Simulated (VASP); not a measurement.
# TePt4Se7 in VASP: single point with PBE+D3(BJ)

Aim: the single point of TePt4Se7 with PBE+D3(BJ).

Program: VASP 6.6.1. These are calculated values, not measurements. Logs are shortened: lines on timing, memory, paths and dates and some standing lists are left out, and cuts for length are marked.

## (1) The cell of the first run

The cell holds a slab with vacuum, 12 atoms: a = 7.412 Å, b = 7.412 Å, c = 22.650 Å, α = 90.00°, β = 90.00°, γ = 120.00°.

## (2) Single point, PBE+D3(BJ)

File INCAR:

```
  ALGO = Normal
  DIPOL = 0.5 0.5 0.500
  EDIFF = 1E-6
  ENCUT = 400
  GGA = PE
  GGA_COMPAT = F
  IDIPOL = 3
  ISIF = 2
  ISMEAR = 0
  IVDW = 12
  LASPH = T
  LCHARG = T
  LDIPOL = T
  LELF = T
  LREAL = F
  LVACPOTAV = T
  LVHAR = T
  LWAVE = F
  NBANDS = 56
  NELM = 120
  NELMDL = -8
  PREC = Accurate
  SIGMA = 0.05
```

File KPOINTS:

```
k-points
0
Gamma
  9 9 1
```

File POSCAR:

```
TePt4Se7
1.0
    7.4121394546      0.0000000000      0.0000000000
   -3.7060697273      6.4191010641      0.0000000000
    0.0000000000      0.0000000000     22.6503429153
Pt Se Te
4 7 1
Direct
    0.0040109683      0.0020054842      0.4994115775
    0.0000000000      0.5000000000      0.4996849042
    0.4979945158      0.0020054842      0.4994115775
    0.4979945158      0.4959890317      0.4994115775
    0.1670535641      0.3329464359      0.5579069784
    0.1670535641      0.8341071282      0.5579069784
    0.6658928718      0.3329464359      0.5579069784
    0.3333333333      0.1666666667      0.4371637590
    0.3341529918      0.6670764959      0.4415644805
    0.8329235041      0.1658470082      0.4415644805
    0.8329235041      0.6670764959      0.4415644805
    0.6666666667      0.8333333333      0.5665025046
```

Potentials or basis: VASP PAW PBE potentials, release 64 (Pt, Se, Te).

Run with:

```
cat potpaw_PBE.64/Pt/POTCAR potpaw_PBE.64/Se/POTCAR potpaw_PBE.64/Te/POTCAR > POTCAR
mpirun -np 1 vasp_std > vasp.out
```

OUTCAR:

```text
EDIFF = 1E-6
   ENCUT = 400
   GGA = PE
   ISIF = 2
   ISMEAR = 0
   IVDW = 12
   LASPH = T
   LREAL = F
   NELM = 120
   NELMDL = -8
   PREC = Accurate
 IVDW          = 12

 ion  position               nearest neighbor table
   1  0.004  0.002  0.499-   5 2.50   6 2.50  10 2.52  11 2.52   8 2.54  12 2.65
   2  0.000  0.500  0.500-  11 2.52   9 2.52  10 2.52   7 2.52   5 2.52   6 2.52
   3  0.498  0.002  0.499-   6 2.50   7 2.50  10 2.52   9 2.52   8 2.54  12 2.65
   4  0.498  0.496  0.499-   5 2.50   7 2.50   9 2.52  11 2.52   8 2.54  12 2.65
   5  0.167  0.333  0.558-   4 2.50   1 2.50   2 2.52
   6  0.167  0.834  0.558-   3 2.50   1 2.50   2 2.52
   7  0.666  0.333  0.558-   3 2.50   4 2.50   2 2.52
   8  0.333  0.167  0.437-   1 2.54   3 2.54   4 2.54
   9  0.334  0.667  0.442-   2 2.52   4 2.52   3 2.52
  10  0.833  0.166  0.442-   2 2.52   1 2.52   3 2.52
  11  0.833  0.667  0.442-   2 2.52   4 2.52   1 2.52
  12  0.667  0.833  0.567-   1 2.65   4 2.65   3 2.65

  LATTYP: Found a hexagonal cell.
 ALAT       =     7.4121394546
 C/A-ratio  =     3.0558441397

  Lattice vectors:

 A1 = (   7.4121394546,   0.0000000000,   0.0000000000)
 A2 = (  -3.7060697273,   6.4191010641,   0.0000000000)
 A3 = (   0.0000000000,   0.0000000000,  22.6503429153)

Analysis of symmetry for initial positions (statically):
=====================================================================
 Subroutine PRICEL returns:
 Original cell was already a primitive cell.

 Routine SETGRP: Setting up the symmetry group for a
 hexagonal supercell.

 Subroutine GETGRP returns: Found  6 space group operations
 (whereof  2 operations were pure point group operations)
 out of a pool of 24 trial point group operations.

The static configuration has the point symmetry C_1h.
 The point group associated with its full space group is C_3v.

Analysis of symmetry for dynamics (positions and initial velocities):
=====================================================================
 Subroutine PRICEL returns:
 Original cell was already a primitive cell.

 Routine SETGRP: Setting up the symmetry group for a
 hexagonal supercell.

 Subroutine GETGRP returns: Found  6 space group operations
 (whereof  2 operations were pure point group operations)
 out of a pool of 24 trial point group operations.

The dynamic configuration has the point symmetry C_1h.
 The point group associated with its full space group is C_3v.

 Subroutine INISYM returns: Found  6 space group operations
 (whereof  2 operations are pure point group operations),
 and found     1 'primitive' translations

----------------------------------------------------------------------------------------

                                     Primitive cell

  volume of cell :    1077.6868

  direct lattice vectors                    reciprocal lattice vectors
     7.412139455  0.000000000  0.000000000     0.134913813  0.077892527  0.000000000
    -3.706069727  6.419101064  0.000000000     0.000000000  0.155785053  0.000000000
     0.000000000  0.000000000 22.650342915     0.000000000  0.000000000  0.044149442

  length of vectors
     7.412139455  7.412139455 22.650342915     0.155785053  0.155785053  0.044149442

  position of ions in fractional coordinates (direct lattice)
     0.004010968  0.002005484  0.499411577
     0.000000000  0.500000000  0.499684904
     0.497994516  0.002005484  0.499411577
     0.497994516  0.495989032  0.499411577
     0.167053564  0.332946436  0.557906978
     0.167053564  0.834107128  0.557906978
     0.665892872  0.332946436  0.557906978
     0.333333333  0.166666667  0.437163759
     0.334152992  0.667076496  0.441564480
     0.832923504  0.165847008  0.441564480
     0.832923504  0.667076496  0.441564480
     0.666666667  0.833333333  0.566502505

  ion indices of the primitive-cell ions
   primitive index   ion index
                 1           1
                 2           2
                 3           3
                 4           4
                 5           5
                 6           6
                 7           7
                 8           8
                 9           9
                10          10
                11          11
                12          12

----------------------------------------------------------------------------------------

 KPOINTS: k-points

Automatic generation of k-mesh.
 Grid dimensions read from file:
 generate k-points for:    9    9    1

 Generating k-lattice:

  Cartesian coordinates                     Fractional coordinates (reciprocal lattice)
     0.014990424  0.008654725  0.000000000     0.111111111  0.000000000  0.000000000
     0.000000000  0.017309450  0.000000000     0.000000000  0.111111111  0.000000000
     0.000000000  0.000000000  0.044149442     0.000000000  0.000000000  1.000000000

  Length of vectors
     0.017309450  0.017309450  0.044149442

  Shift w.r.t. Gamma in fractional coordinates (k-lattice)
     0.000000000  0.000000000  0.000000000

 Subroutine IBZKPT returns following result:
 ===========================================

 Found     12 irreducible k-points:

 Following reciprocal coordinates:
            Coordinates               Weight
  0.000000  0.000000  0.000000      1.000000
  0.111111  0.000000  0.000000      6.000000
  0.222222  0.000000  0.000000      6.000000
  0.333333  0.000000  0.000000      6.000000
  0.444444  0.000000  0.000000      6.000000
  0.111111  0.111111  0.000000      6.000000
  0.222222  0.111111  0.000000     12.000000
  0.333333  0.111111  0.000000     12.000000
  0.444444  0.111111  0.000000      6.000000
  0.222222  0.222222  0.000000      6.000000
  0.333333  0.222222  0.000000     12.000000
  0.333333  0.333333  0.000000      2.000000
   k-points           NKPTS =     12   k-points in BZ     NKDIM =     12   number of bands    NBANDS=     56
   number of dos      NEDOS =    301   number of ions     NIONS =     12
   total plane-waves  NPLWV = 345600
   dimension x,y,z NGX =    48 NGY =   48 NGZ =  150
   dimension x,y,z NGXF=    96 NGYF=   96 NGZF=  300
   ions per type =               4   7   1
   NGX,Y,Z   is equivalent  to a cutoff of  10.77, 10.77, 11.01 a.u.
   NGXF,Y,Z  is equivalent  to a cutoff of  21.53, 21.53, 22.02 a.u.
 SYSTEM =  unknown system
   PREC   = accura    normal or accurate (medium, high low for compatibility)
   ISTART =      0    job   : 0-new  1-cont  2-samecut
   ICHARG =      2    charge: 1-file 2-atom 10-const
   ISPIN  =      1    spin polarized calculation?
   LNONCOLLINEAR =      F non collinear calculations
   LSORBIT =      F    spin-orbit coupling
   LASPH  =      T    aspherical Exc in radial PAW
   ENCUT  =  400.0 eV  29.40 Ry    5.42 a.u.  12.09 12.09 36.94*2*pi/ulx,y,z
   NELM   =    120;   NELMIN=  2; NELMDL= -8     # of ELM steps
   EDIFF  = 0.1E-05   stopping-criterion for ELM
   LREAL  =      F    real-space projection
   EDIFFG = 0.1E-04   stopping-criterion for IOM
   NSW    =      0    number of steps for IOM
   IBRION =     -1    ionic relax: 0-MD 1-quasi-New 2-CG
   NFREE  =      0    steps in history (QN), initial steepest desc. (CG)
   ISIF   =      2    stress and relaxation
   ISYM   =      2    0-nonsym 1-usesym 2-fastsym
   POTIM  = 0.5000    time-step for ionic-motion
   TEBEG  =    0.0;   TEEND  =   0.0 temperature during run
   PSTRESS=    0.0 pullay stress
   NELECT =      88.0000    total number of electrons
   NUPDOWN=      -1.0000    fix difference up-down
   EMIN   =  10.00;   EMAX   =-10.00  energy-range for DOS
   EFERMI =   0.00;   METHOD = LEGACY
   ISMEAR =     0;   SIGMA  =   0.05  broadening in eV -4-tet -1-fermi 0-gaus
   EFERMI_NEDOS =   21; number of points for ismear=-14 and -15
   IALGO  =     38    algorithm
   IMIX   =      4    mixing-type and parameters
     AMIX     =   0.40;   BMIX     =  1.00
     AMIX_MAG =   1.60;   BMIX_MAG =  1.00
  volume/ion in A,a.u.               =      89.81       606.05
  Fermi-wavevector in a.u.,A,eV,Ry     =   0.710240  1.342158  6.863326  0.504440
  Thomas-Fermi vector in A             =   1.797034
   LORBIT       =      0    0 simple, 1 ext, 2 COOP (PROOUT), +10 PAW based schemes
   GGA     = PE    functional components
   LHFCALC =     F    Hartree Fock is set to
   AEXX    =    0.0000 exact exchange contribution
   IVDW    =    12    specifies the selected vdW correction
   LEPSILON=     F    determine dielectric tensor
   LRPA    =     F    only Hartree local field effects (RPA)
 non-spin polarized calculation
 Gauss-broadening in eV      SIGMA  =   0.05
  energy-cutoff  :      400.00
  volume of cell :     1077.69
 maximum number of plane-waves:     19620
   NGX = 25   NGY = 25   NGZ = 73

 number of electron      87.9999994 magnetization

 dipolmoment           0.000000      0.000000     -0.068293 electrons x Angstroem

 Free energy of the ion-electron system (eV)
  ---------------------------------------------------
  ext. energy  EPLUGINS =         0.00000000
  ---------------------------------------------------
  free energy    TOTEN  =       -56.59424925 eV

  energy without entropy =      -56.59424925  energy(sigma->0) =      -56.59424925

 E-fermi :  -2.5031     XC(G=0):  -3.0566

 val. band max:       -2.7768399194   @ k =   0.0000   0.0000   0.0000
 cond. band min:      -1.6154871825   @ k =   0.4444   0.0000   0.0000
 fundamental gap:      1.1613527368
 Fermi energy:        -2.5030511187

 k-point     1 :       0.0000    0.0000    0.0000
  band No.  band energies     occupation
      1     -16.9109      2.00000
      2     -15.5762      2.00000
      3     -15.5762      2.00000
      4     -15.3591      2.00000
      5     -15.3591      2.00000
      6     -15.2822      2.00000
[... 697 lines left out ...]
     55       3.0535      0.00000
     56       3.0937      0.00000

------------------------ aborting loop because EDIFF is reached ----------------------------------------

 Edisp (eV)   -3.71368

 E8    (eV) :    -1.7195

  FORCE on cell =-STRESS in cart. coord.  units (eV):
  Direction    XX          YY          ZZ          XY          YZ          ZX
  --------------------------------------------------------------------------------------
  -------------------------------------------------------------------------------------
  Total       2.26825     2.26825    -0.04820     0.00000    -0.00000     0.00000
  in kB       3.37217     3.37217    -0.07165     0.00000    -0.00000     0.00000
  external pressure =        2.22 kB  Pullay stress =        0.00 kB

 VOLUME and BASIS-vectors are now :
 -----------------------------------------------------------------------------
  energy-cutoff  :      400.00
  volume of cell :     1077.69
      direct lattice vectors                 reciprocal lattice vectors
     7.412139455  0.000000000  0.000000000     0.134913813  0.077892527  0.000000000
    -3.706069727  6.419101064  0.000000000     0.000000000  0.155785053  0.000000000
     0.000000000  0.000000000 22.650342915     0.000000000  0.000000000  0.044149442

 POSITION                                       TOTAL-FORCE (eV/Angst)
 -----------------------------------------------------------------------------------
      0.02230      0.01287     11.31184        -0.026549     -0.015328      0.008612
     -1.85303      3.20955     11.31803        -0.000000     -0.000000      0.016198
      3.68377      0.01287     11.31184         0.026549     -0.015328      0.008612
      1.85303      3.18380     11.31184         0.000000      0.030656      0.008612
      0.00430      2.13722     12.63678        -0.003536      0.002042      0.004687
     -1.85303      5.35422     12.63678        -0.000000     -0.004083      0.004687
      3.70177      2.13722     12.63678         0.003536      0.002042      0.004687
      1.85303      1.06985      9.90191        -0.000000     -0.000000     -0.017339
      0.00456      4.28203     10.00159         0.001964      0.001134     -0.010635
      5.55910      1.06459     10.00159        -0.000000     -0.002268     -0.010635
      3.70151      4.28203     10.00159        -0.001964      0.001134     -0.010635
      1.85303      5.34925     12.83148        -0.000000      0.000000     -0.006850
 -----------------------------------------------------------------------------------
    total drift:                                0.000001     -0.000002      0.000245

  FREE ENERGIE OF THE ION-ELECTRON SYSTEM (eV)
  ---------------------------------------------------
  free  energy   TOTEN  =       -60.3079293063 eV

  energy  without entropy=      -60.3079293063  energy(sigma->0) =      -60.30792931

 vacuum level on the upper side and lower side of the slab         2.497         2.757
```

Wall time 32 min (1 thread of Intel Xeon 8259CL, shared host); peak memory 0.94 GiB.

Results:

| Quantity | Value |
| --- | --- |
| Free energy | -60.3079 eV |
| Largest force | 0.032 eV/Å |
| Band gap on the k mesh | 1.16 eV (least direct gap 1.40 eV) |
| Dispersion energy per atom | -0.309 eV |

Forces on the atoms (eV/Å):
```
Pt  -0.027 -0.015  0.009
Pt   0.000  0.000  0.016
Pt   0.027 -0.015  0.009
Pt   0.000  0.031  0.009
Se  -0.004  0.002  0.005
Se   0.000 -0.004  0.005
Se   0.004  0.002  0.005
Se   0.000  0.000 -0.017
Se   0.002  0.001 -0.011
Se   0.000 -0.002 -0.011
Se  -0.002  0.001 -0.011
Te   0.000  0.000 -0.007
```

Levels at points of the mesh, in eV from the valence-band top:
| k point | band 41 | band 42 | band 43 | band 44 | band 45 | band 46 | band 47 | band 48 |
| --- | --- | --- | --- | --- | --- | --- | --- | --- |
| (0.00, 0.00, 0.00) | -1.52 | -0.83 | 0.00 | 0.00 | 2.18 | 2.18 | 2.37 | 2.53 |

Caveat: spin-orbit coupling is left out, which moves the levels of the heavy elements.
